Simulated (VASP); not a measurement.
# Ga2GeTeSe (Cmmm) in VASP: further runs

The runs below take Ga2GeTeSe through single point, relaxation of cell and atoms, with PBE.

Program: VASP 6.6.1. These are calculated values, not measurements. Logs are shortened: lines on timing, memory, paths and dates and some standing lists are left out, and cuts for length are marked.

### 1 The cell of the first run

The structure is orthorhombic, space group Cmmm (No. 65). The conventional cell has a = 5.591 Å, b = 11.694 Å, c = 5.559 Å, α = 90.00°, β = 90.00°, γ = 90.00°. Ga (site symmetry m2m) has 1 Se at 2.75 Å and 2 Ga at 2.82 Å and 1 Te at 3.10 Å within 3.6 Å. Ge (site symmetry mmm) has 2 Te at 2.78 Å within 3.7 Å. Te (site symmetry mmm) has 2 Ge at 2.78 Å and 2 Se at 2.80 Å and 2 Ga at 3.10 Å within 3.7 Å. Se (site symmetry mmm) has 2 Ga at 2.75 Å and 2 Te at 2.80 Å within 3.6 Å.

The cell was generated, and may not be a known phase.

### 2 Single point, PBE

Input file INCAR:

```
PREC = Accurate
ENCUT = 520
EDIFF = 1E-7
ISMEAR = 0
SIGMA = 0.1
LREAL = False
LASPH = True
NELM = 100
ALGO = Normal
ISIF = 2
LWAVE = False
LCHARG = True
GGA = PE
LELF = True
LVHAR = True
NBANDS = 34
```

Input file KPOINTS:

```
regular mesh
0
Gamma
  4 4 4
```

Input file POSCAR:

```
Ga2GeTeSe
1.0
    2.7954899833     -5.8469386676      0.0000000000
    2.7954899833      5.8469386676      0.0000000000
    0.0000000000      0.0000000000      5.5590297531
Ga Ge Te Se
2 1 1 1
Direct
    0.2651980693      0.7348019307      0.5000000000
    0.7348019307      0.2651980693      0.5000000000
    0.0000000000      0.0000000000      0.0000000000
    0.0000000000      0.0000000000      0.5000000000
    0.5000000000      0.5000000000      0.5000000000
```

Potentials or basis: VASP PAW PBE potentials, release 64 (Ga_d, Ge_d, Te, Se).

Run with:

```console
cat potpaw_PBE.64/Ga_d/POTCAR potpaw_PBE.64/Ge_d/POTCAR potpaw_PBE.64/Te/POTCAR potpaw_PBE.64/Se/POTCAR > POTCAR
mpirun -np 1 vasp_std > vasp.out
```

OUTCAR:

```text
PREC = Accurate
   ENCUT = 520
   EDIFF = 1E-7
   ISMEAR = 0
   LREAL = False
   LASPH = True
   NELM = 100
   ISIF = 2
   GGA = PE

 ion  position               nearest neighbor table
   1  0.265  0.735  0.500-   5 2.75   2 2.82   2 2.82   4 3.10
   2  0.735  0.265  0.500-   5 2.75   1 2.82   1 2.82   4 3.10
   3  0.000  0.000  0.000-   4 2.78   4 2.78
   4  0.000  0.000  0.500-   3 2.78   3 2.78   5 2.80   5 2.80   1 3.10   2 3.10
   5  0.500  0.500  0.500-   1 2.75   2 2.75   4 2.80   4 2.80

  LATTYP: Found a base centered orthorhombic cell.
 ALAT       =     5.5909799666
 B/A-ratio  =     2.0915613014
 C/A-ratio  =     0.9942854001

  Lattice vectors:

 A1 = (   2.7954899833,  -5.8469386676,   0.0000000000)
 A2 = (   2.7954899833,   5.8469386676,   0.0000000000)
 A3 = (   0.0000000000,   0.0000000000,   5.5590297531)

Analysis of symmetry for initial positions (statically):
=====================================================================
 Subroutine PRICEL returns:
 Original cell was already a primitive cell.

 Routine SETGRP: Setting up the symmetry group for a
 base centered orthorhombic supercell.

 Subroutine GETGRP returns: Found  8 space group operations
 (whereof  8 operations were pure point group operations)
 out of a pool of  8 trial point group operations.

The static configuration has the point symmetry D_2h.

Analysis of symmetry for dynamics (positions and initial velocities):
=====================================================================
 Subroutine PRICEL returns:
 Original cell was already a primitive cell.

 Routine SETGRP: Setting up the symmetry group for a
 base centered orthorhombic supercell.

 Subroutine GETGRP returns: Found  8 space group operations
 (whereof  8 operations were pure point group operations)
 out of a pool of  8 trial point group operations.

The dynamic configuration has the point symmetry D_2h.

 Subroutine INISYM returns: Found  8 space group operations
 (whereof  8 operations are pure point group operations),
 and found     1 'primitive' translations

----------------------------------------------------------------------------------------

                                     Primitive cell

  volume of cell :     181.7253

  direct lattice vectors                    reciprocal lattice vectors
     2.795489983 -5.846938668  0.000000000     0.178859521 -0.085514836  0.000000000
     2.795489983  5.846938668  0.000000000     0.178859521  0.085514836  0.000000000
[... 87 lines left out ...]
   EDIFF  = 0.1E-06   stopping-criterion for ELM
   LREAL  =      F    real-space projection
   EDIFFG = 0.1E-05   stopping-criterion for IOM
   NSW    =      0    number of steps for IOM
   IBRION =     -1    ionic relax: 0-MD 1-quasi-New 2-CG
   NFREE  =      0    steps in history (QN), initial steepest desc. (CG)
   ISIF   =      2    stress and relaxation
   ISYM   =      2    0-nonsym 1-usesym 2-fastsym
   POTIM  = 0.5000    time-step for ionic-motion
   TEBEG  =    0.0;   TEEND  =   0.0 temperature during run
   PSTRESS=    0.0 pullay stress
   NELECT =      52.0000    total number of electrons
   NUPDOWN=      -1.0000    fix difference up-down
   EMIN   =  10.00;   EMAX   =-10.00  energy-range for DOS
   EFERMI =   0.00;   METHOD = LEGACY
   ISMEAR =     0;   SIGMA  =   0.10  broadening in eV -4-tet -1-fermi 0-gaus
   EFERMI_NEDOS =   21; number of points for ismear=-14 and -15
   IALGO  =     38    algorithm
   IMIX   =      4    mixing-type and parameters
     AMIX     =   0.40;   BMIX     =  1.00
     AMIX_MAG =   1.60;   BMIX_MAG =  1.00
  volume/ion in A,a.u.               =      36.35       245.27
  Fermi-wavevector in a.u.,A,eV,Ry     =   1.078791  2.038620 15.834335  1.163791
  Thomas-Fermi vector in A             =   2.214739
   LORBIT       =      0    0 simple, 1 ext, 2 COOP (PROOUT), +10 PAW based schemes
   GGA     = PE    functional components
   LHFCALC =     F    Hartree Fock is set to
   AEXX    =    0.0000 exact exchange contribution
   IVDW    =     0    specifies the selected vdW correction
   LEPSILON=     F    determine dielectric tensor
   LRPA    =     F    only Hartree local field effects (RPA)
 non-spin polarized calculation
 Gauss-broadening in eV      SIGMA  =   0.10
  energy-cutoff  :      520.00
  volume of cell :      181.73
 maximum number of plane-waves:      4936
   NGX = 25   NGY = 25   NGZ = 21

 number of electron      52.0000002 magnetization

 Free energy of the ion-electron system (eV)
  ---------------------------------------------------
  ext. energy  EPLUGINS =         0.00000000
  ---------------------------------------------------
  free energy    TOTEN  =       -14.72558262 eV

  energy without entropy =      -14.71128043  energy(sigma->0) =      -14.71843153

 E-fermi :   2.1244     XC(G=0):  -7.7984

 val. band max:        2.0879194542   @ k =   0.2500   0.2500   0.2500
 cond. band min:       2.2325880202   @ k =   0.2500   0.0000   0.0000
 fundamental gap:      0.1446685660
 Fermi energy:         2.1244165761

 k-point     1 :       0.0000    0.0000    0.0000
  band No.  band energies     occupation
      1     -23.1966      2.00000
      2     -23.1773      2.00000
      3     -23.1312      2.00000
      4     -23.0690      2.00000
      5     -23.0648      2.00000
      6     -12.8604      2.00000
[... 766 lines left out ...]
     33       6.3984      0.00000
     34       6.3997      0.00000

------------------------ aborting loop because EDIFF is reached ----------------------------------------

  FORCE on cell =-STRESS in cart. coord.  units (eV):
  Direction    XX          YY          ZZ          XY          YZ          ZX
  --------------------------------------------------------------------------------------
  -------------------------------------------------------------------------------------
  Total        0.0976231      0.0094324     -0.1803138     -0.0000000      0.0000000      0.0000000
  in kB        0.8606917      0.0831609     -1.5897323     -0.0000000      0.0000000      0.0000000
  external PRESSURE =      -0.2152933 kB  Pullay stress =       0.0000000 kB

 VOLUME and BASIS-vectors are now :
 -----------------------------------------------------------------------------
  energy-cutoff  :      520.00
  volume of cell :      181.73
      direct lattice vectors                 reciprocal lattice vectors
     2.795489983 -5.846938668  0.000000000     0.178859521 -0.085514836  0.000000000
     2.795489983  5.846938668  0.000000000     0.178859521  0.085514836  0.000000000
     0.000000000  0.000000000  5.559029753     0.000000000  0.000000000  0.179887506

 POSITION                                       TOTAL-FORCE (eV/Angst)
 -----------------------------------------------------------------------------------
      2.79549      2.74574      2.77951         0.000000     -0.030955     -0.000000
      2.79549     -2.74574      2.77951         0.000000      0.030955      0.000000
      0.00000      0.00000      0.00000        -0.000000      0.000000      0.000000
      0.00000      0.00000      2.77951         0.000000      0.000000      0.000000
      2.79549      0.00000      2.77951         0.000000      0.000000      0.000000
 -----------------------------------------------------------------------------------
    total drift:                               -0.000000     -0.000000     -0.000000

  FREE ENERGIE OF THE ION-ELECTRON SYSTEM (eV)
  ---------------------------------------------------
  free  energy   TOTEN  =       -14.7255826246 eV

  energy  without entropy=      -14.7112804327  energy(sigma->0) =      -14.71843153
```

OSZICAR:

```text
N       E                     dE             d eps       ncg     rms          rms(c)
DAV:   1     0.417895794058E+03    0.41790E+03   -0.24384E+04  1610   0.223E+03
DAV:   2     0.579201678508E+02   -0.35998E+03   -0.34693E+03  1516   0.599E+02
DAV:   3    -0.108252239346E+02   -0.68745E+02   -0.67561E+02  1798   0.171E+02
DAV:   4    -0.149335162359E+02   -0.41083E+01   -0.40800E+01  1612   0.452E+01
DAV:   5    -0.150794320009E+02   -0.14592E+00   -0.14569E+00  1888   0.821E+00    0.878E+00
DAV:   6    -0.147504318318E+02    0.32900E+00   -0.71009E-01  1766   0.560E+00    0.512E+00
DAV:   7    -0.147279121348E+02    0.22520E-01   -0.22596E-01  1824   0.261E+00    0.181E+00
DAV:   8    -0.147253492015E+02    0.25629E-02   -0.43216E-02  1678   0.137E+00    0.361E-01
DAV:   9    -0.147251750779E+02    0.17412E-03   -0.12067E-02  1680   0.622E-01    0.168E-01
DAV:  10    -0.147252895535E+02   -0.11448E-03   -0.15400E-03  1810   0.187E-01    0.927E-02
DAV:  11    -0.147254756404E+02   -0.18609E-03   -0.25507E-04  1792   0.683E-02    0.333E-02
DAV:  12    -0.147255637874E+02   -0.88147E-04   -0.12759E-04  1660   0.420E-02    0.216E-02
DAV:  13    -0.147255769164E+02   -0.13129E-04   -0.17966E-05  1728   0.221E-02    0.817E-03
DAV:  14    -0.147255818293E+02   -0.49128E-05   -0.94320E-06  1574   0.118E-02    0.318E-03
DAV:  15    -0.147255826029E+02   -0.77360E-06   -0.12737E-06  1576   0.482E-03    0.120E-03
DAV:  16    -0.147255826246E+02   -0.21675E-07   -0.17758E-07  1252   0.198E-03
   1 F= -.14725583E+02 E0= -.14718432E+02  d E =-.143022E-01
```

Wall time 75 s (1 thread of Intel Xeon 6975P-C (Granite Rapids), shared host); peak memory 0.39 GiB.

What came out:

```
Free energy            : -14.7256 eV
Pressure               : 0.0 GPa
Largest force          : 0.031 eV/Å
Band gap on the k mesh : zero (bands 26 and 27 overlap by 1.15 eV)
```

Forces on the atoms (eV/Å):
```
Ga   0.000 -0.031  0.000
Ga   0.000  0.031  0.000
Ge   0.000  0.000  0.000
Te   0.000  0.000  0.000
Se   0.000  0.000  0.000
```

Caveat: spin-orbit coupling is left out, which moves the levels of the heavy elements.

### 3 Single point, PBE

This run uses another cell than the first one, of 25.61 Å³/atom.

Input file INCAR:

```
PREC     = Accurate       # precision mode
ENCUT    = 520            # plane-wave cutoff, eV
EDIFF    = 1E-6           # SCF threshold, eV
ISMEAR   = 0              # smearing method
SIGMA    = 0.1            # smearing width, eV
LREAL    = False          # projectors in reciprocal space
LASPH    = True           # aspherical terms in the spheres
NELM     = 60             # most SCF steps
ALGO     = Normal         # electronic algorithm
ISIF     = 2              # what is computed and relaxed
LWAVE    = False          # write WAVECAR
LCHARG   = False          # write CHGCAR
GGA      = PE             # functional
NBANDS   = 34             # bands
```

KPOINTS is that of step 2.

Input file POSCAR:

```
Ga2GeTeSe
1.0
    2.9393045700     -4.0776302600      0.0000000000
    2.9393045700      4.0776302600      0.0000000000
    0.0000000000      0.0000000000      5.3422485000
Ga Ge Te Se
2 1 1 1
Direct
    0.2366216300      0.7633783700      0.5000000000
    0.7633783700      0.2366216300      0.5000000000
    0.0000000000      0.0000000000      0.0000000000
    0.0000000000      0.0000000000      0.5000000000
    0.5000000000      0.5000000000      0.5000000000
```

Potentials or basis: VASP PAW PBE potentials, release 64 (Ga_d, Ge_d, Te, Se).

Run with:

```console
cat potpaw_PBE.64/Ga_d/POTCAR potpaw_PBE.64/Ge_d/POTCAR potpaw_PBE.64/Te/POTCAR potpaw_PBE.64/Se/POTCAR > POTCAR
mpirun -np 1 vasp_std > vasp.out
```

It took 40 s on 1 thread of Intel Xeon 6975P-C (Granite Rapids), shared host; peak memory 0.3 GiB.

It converged, with:

```
Free energy            : -3.3969 eV
Pressure               : 41.8 GPa
Largest force          : 14.478 eV/Å
Band gap on the k mesh : zero (bands 26 and 27 overlap by 1.49 eV)
```

Forces on the atoms (eV/Å):
```
Ga    0.000 -14.478   0.000
Ga    0.000  14.478   0.000
Ge    0.000   0.000   0.000
Te    0.000   0.000   0.000
Se    0.000   0.000   0.000
```

Stress tensor (GPa, compression positive):
```
  7.20   0.00   0.00
  0.00 109.87   0.00
  0.00   0.00   8.33
```

Levels at points of the mesh, in eV from the Fermi level:
```tsv
k point	band 22	band 23	band 24	band 25	band 26	band 27	band 28	band 29	band 30	band 31
(0.00, 0.00, 0.00)	-6.13	-3.28	-2.69	-2.50	0.19	1.01	1.48	1.54	3.28	3.83
(0.50, 0.00, 0.00)	-4.04	-3.32	-3.26	-0.11	0.60	0.61	1.06	1.26	2.15	3.49
(0.50, 0.50, 0.00)	-5.43	-2.91	-0.86	-0.17	0.06	0.21	1.27	2.54	3.24	4.33
(0.00, 0.00, 0.50)	-3.39	-3.26	-2.62	-0.90	-0.84	-0.14	0.67	0.68	2.41	3.69
(0.50, 0.00, 0.50)	-3.81	-3.28	-1.26	-1.13	0.27	0.51	0.69	1.20	1.49	3.81
(0.50, 0.50, 0.50)	-3.18	-2.77	-0.98	-0.78	-0.23	1.11	1.19	2.44	3.34	4.79
```

Caveat: the stress differs along the axes, from 7 to 110 GPa; spin-orbit coupling is left out, which moves the levels of the heavy elements; forces of over 1 eV/Å act on the atoms, so gaps and moduli don't describe the material at rest.

### 4 Relaxation of cell and atoms, PBE

This run uses another cell than the first one, of 25.61 Å³/atom.

Input file INCAR:

```
SYSTEM = Ga2GeTeSe
PREC = Accurate ; ENCUT = 600
EDIFF = 1E-6 ; ISMEAR = 0
SIGMA = 0.1 ; LREAL = .FALSE.
LASPH = .TRUE. ; NELM = 80
ALGO = Normal ; ISIF = 3
LWAVE = .FALSE. ; LCHARG = .FALSE.
GGA = PE ; IBRION = 2
NSW = 90 ; EDIFFG = -0.04
```

Input file KPOINTS:

```
regular mesh
0
G
  4 4 4
  0 0 0
```

POSCAR is that of step 3.

Run with:

```console
cat potpaw_PBE.64/Ga_d/POTCAR potpaw_PBE.64/Ge_d/POTCAR potpaw_PBE.64/Te/POTCAR potpaw_PBE.64/Se/POTCAR > POTCAR
mpirun -np 1 vasp_std > vasp.out
```

Wall time 16 min (1 thread of Intel Xeon 6975P-C (Granite Rapids), shared host); peak memory 0.36 GiB.

The run converged. Its results:

- Free energy: -14.7020 eV
- Relaxed volume: 36.25 Å³/atom
- Relaxed cell: a = 6.482 Å, b = 6.482 Å, c = 5.540 Å, α = 90.00°, β = 90.00°, γ = 128.84°
- Space group after relaxing (to 0.1 Å): Cmmm (No. 65)
- Energy gained by relaxing: 2261.0 meV/atom
- Ionic steps: 21
- Pressure after relaxing: 0.0 GPa
- Largest force after relaxing: 0.008 eV/Å
- Band gap on the k mesh: zero (bands 26 and 27 overlap by 1.13 eV)

Forces on the atoms (eV/Å):
```
Ga   0.000  0.008  0.000
Ga   0.000 -0.008  0.000
Ge   0.000  0.000  0.000
Te   0.000  0.000  0.000
Se   0.000  0.000  0.000
```

Stress tensor (GPa, compression positive):
```
 0.00  0.00  0.00
 0.00  0.05  0.00
 0.00  0.00 -0.07
```

The path:
```csv
step,energy change (eV),largest force (eV/Å),pressure (GPa),volume (Å³)
1,0.0000,14.4782,41.77,128.06
2,-9.2937,0.5701,-5.02,265.60
3,-10.3113,2.4399,1.95,186.67
4,-10.5825,1.4079,0.06,207.19
5,-10.5908,1.0156,-0.39,215.83
6,-10.5797,0.8566,-0.64,219.74
7,-10.7093,0.5291,-1.30,215.15
8,-10.7509,0.3177,-1.52,211.09
9,-10.8341,0.4356,-0.62,200.84
10,-10.8560,0.5352,0.22,193.18
11,-10.9588,0.7118,0.42,188.30
12,-11.0596,1.0480,1.34,177.38
13,-11.1463,0.8028,1.01,177.66
14,-11.2800,0.2503,0.59,178.39
15,-11.2956,0.0973,0.48,178.63
16,-11.2971,0.0256,0.36,178.74
17,-11.2972,0.0413,0.38,178.72
18,-11.3044,0.0231,0.06,180.75
19,-11.3044,0.0230,0.01,180.85
20,-11.3044,0.0216,0.08,180.81
21,-11.3049,0.0076,-0.01,181.27
```

Final structure:
```
Ga Ge Te Se
1.0
     2.79846   -5.84661    0.00000
     2.79846    5.84661    0.00000
     0.00000    0.00000    5.53965
Ga Ge Te Se
2 1 1 1
Direct
  0.26655 0.73345 0.50000
  0.73345 0.26655 0.50000
  0.00000 0.00000 0.00000
  0.00000 0.00000 0.50000
  0.50000 0.50000 0.50000
```

Levels at points of the mesh, in eV from the Fermi level:
```
           k point  band 22  band 23  band 24  band 25  band 26  band 27  band 28  band 29  band 30  band 31
(0.00, 0.00, 0.00)    -4.93    -3.85    -1.51    -1.25     0.57     0.62     1.22     1.83     3.67     3.74
(0.50, 0.00, 0.00)    -2.29    -2.25    -2.23    -1.78    -1.54     0.50     0.89     1.82     1.91     3.62
(0.50, 0.50, 0.00)    -2.32    -2.24    -1.51    -1.40    -0.58     0.34     0.56     0.61     1.11     4.01
(0.00, 0.00, 0.50)    -3.67    -2.36    -1.17    -0.30    -0.15     0.21     0.36     1.09     1.64     3.09
(0.50, 0.00, 0.50)    -2.21    -2.00    -1.72    -1.29    -0.66    -0.10     0.87     0.87     1.35     2.37
(0.50, 0.50, 0.50)    -2.19    -2.18    -1.54    -1.14    -0.52    -0.22     0.20     1.04     1.35     1.81
```

Caveat: the volume moved by over 15 % at a fixed basis, so the end points are rough; spin-orbit coupling is left out, which moves the levels of the heavy elements.

(Continued in part 2 of 2.)

The gap in the log of VASP goes by the Fermi energy; the results here count the filled bands.